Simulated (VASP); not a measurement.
Crystal: SiO2.

```
CELL_PARAMETERS angstrom
4.09700 0.00000 0.00000
0.00000 5.04620 0.00000
0.00000 0.00000 4.49460
ATOMIC_POSITIONS crystal
Si 0.00000 0.15220 0.25000
Si 0.50000 0.34780 0.75000
Si 0.00000 0.84780 0.75000
Si 0.50000 0.65220 0.25000
O 0.73360 0.62450 0.91860
O 0.76640 0.87550 0.41860
O 0.23360 0.87550 0.08140
O 0.26640 0.62450 0.58140
O 0.26640 0.37550 0.08140
O 0.23360 0.12450 0.58140
O 0.76640 0.12450 0.91860
O 0.73360 0.37550 0.41860
```

```yaml
Program: VASP 6.6.1
Task: relaxation of the atoms
Functional: PBE
Potentials_or_basis: VASP PAW PBE potentials, release 64 (Si, O)
Cutoff: 520 eV
k_mesh: 5 × 4 × 5
Occupations: fermi-dirac, width 0.02 eV
Spin: no spin polarisation
```

At the start: pressure 5.8 GPa; volume 7.74 Å³/atom.

Problem. How do energy, volume and symmetry change on relaxing?

Solution. Over 6 steps the energy falls by 11.7 meV/atom at a fixed cell; space group Pbcn (No. 60, to 0.1 Å) before and after.

The path:
| step | energy change (eV) | largest force (eV/Å) | pressure (GPa) |
| --- | --- | --- | --- |
| 1 | 0.0000 | 0.9982 | 5.78 |
| 2 | -0.0742 | 0.6898 | 7.47 |
| 3 | -0.1249 | 0.2010 | 6.37 |
| 4 | -0.1378 | 0.0868 | 5.93 |
| 5 | -0.1402 | 0.0439 | 5.66 |
| 6 | -0.1406 | 0.0064 | 5.69 |

Final structure:
```cif
data_structure
_symmetry_space_group_name_H-M 'P 1'
_symmetry_Int_Tables_number 1
_cell_length_a 4.0970
_cell_length_b 5.0462
_cell_length_c 4.4946
_cell_angle_alpha 90.000
_cell_angle_beta 90.000
_cell_angle_gamma 90.000
_cell_volume 92.92
loop_
_atom_site_label
_atom_site_type_symbol
_atom_site_fract_x
_atom_site_fract_y
_atom_site_fract_z
_atom_site_occupancy
Si1 Si 0.00000 0.15267 0.25000 1
Si2 Si 0.50000 0.34733 0.75000 1
Si3 Si 0.00000 0.84733 0.75000 1
Si4 Si 0.50000 0.65267 0.25000 1
O1 O 0.73159 0.61718 0.91984 1
O2 O 0.76841 0.88282 0.41984 1
O3 O 0.23159 0.88282 0.08016 1
O4 O 0.26841 0.61718 0.58016 1
O5 O 0.26841 0.38282 0.08016 1
O6 O 0.23159 0.11718 0.58016 1
O7 O 0.76841 0.11718 0.91984 1
O8 O 0.73159 0.38282 0.41984 1
```

Run time: the PBE relaxation behind this (12 atoms in its input) took 5.7 min of wall time on one MPI rank of virtual AMD Turin. The command was `mpirun -np 1 vasp_std > vasp.out`. The host was shared with other jobs.
